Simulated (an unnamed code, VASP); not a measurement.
One calculation of ZnS, two programs

File POSCAR:

```
ZnS
1.0
    0.0000000000      2.7046490548      2.7046490548
    2.7046490548      0.0000000000      2.7046490548
    2.7046490548      2.7046490548      0.0000000000
Zn S
1 1
Direct
    0.0000000000      0.0000000000      0.0000000000
    0.7500000000      0.7500000000      0.7500000000
```

File INCAR.step1:

```
PREC = Accurate
ENCUT = 520
EDIFF = 1E-5
ISMEAR = 0
SIGMA = 0.05
LREAL = F
LASPH = T
NELM = 80
ALGO = Normal
ISIF = 2
LWAVE = T
LCHARG = F
NBANDS = 16
GGA = PE
```

INCAR.step2

```
PREC = Accurate
ENCUT = 520
EDIFF = 1E-7
ISMEAR = 0
SIGMA = 0.05
LREAL = F
LASPH = T
NELM = 80
ALGO = Normal
ISIF = 2
LWAVE = F
LCHARG = F
GGA = PE
LHFCALC = T
AEXX = 0.25
HFSCREEN = 0.4
PRECFOCK = Normal
NBANDS = 16
ISTART = 1
```

KPOINTS

```
Automatic mesh
0
Gamma
  4 4 4
```

Input for the unnamed code:

```yaml
crystal:
  lattice:
    - [0.0, 2.7046490548, 2.7046490548]
    - [2.7046490548, 0.0, 2.7046490548]
    - [2.7046490548, 2.7046490548, 0.0]
  atoms:
    - { symbol: Zn, position: [0.0, 0.0, 0.0] }
    - { symbol: S, position: [0.75, 0.75, 0.75] }
basis:
  ecutwfc: 420
  ecutrho_ratio: 4
kpoints:
  mp_grid: { grid: [4, 4, 4] }
hamiltonian:
  xc: { preset: hse06, exx: { coeff: 0.25, omega: 0.4 } }
scf:
  occupations: { method: gaussian, width: 0.05 }
  n_extra_bands: 9
output:
  forces: true
  stress: true
  eigenvalues: true
  populations: true
  dos: { projected: true, de: 0.02 }
```

Alike in both runs: task single point; functional PBE-based screened hybrid with a share of 0.25 of exact exchange and HFSCREEN = 0.4; k mesh 4 × 4 × 4; occupations gaussian, width 0.05 eV; no spin polarisation.

|  | VASP | unnamed code |
| --- | --- | --- |
| version | VASP 6.6.1 | unnamed code |
| potentials or method | VASP PAW PBE potentials, release 64 (Zn, S) | scalar-relativistic, plane waves, PAW |
| plane-wave cutoff (eV) | 520 | 420 |
| valence electrons in the cell | 18 | 18 |

|  | VASP | unnamed code | unnamed code less VASP |
| --- | --- | --- | --- |
| gap on the k mesh at the Fermi level (eV) | 2.93 | 2.94 | +0.009 |
| least direct gap on the mesh (eV) | 2.93 | 2.94 | +0.009 |
| pressure (GPa) | 1.3 | 1.3 | -0.02 |

VASP's potentials were made for PBE, not for PBE-based screened hybrid. The unnamed code's warnings: stress exchange threshold loose, stress scf threshold loose.

The k mesh is coarse, so the values compare programs but aren't converged.

Time and hardware:

- unnamed code: 3.3 s of wall time on 4 threads of an Arm Neoverse V2, started by `dft run input.yaml --threads 4 --pin off --max-ram 8192MiB --backend cpu --events-out ev --progress --plain --runs-dir out`.

Each run was timed once on a shared host, so it is rough. A run may also have computed things that aren't shown. The unnamed code was a development build. These times show the scale of the cost.
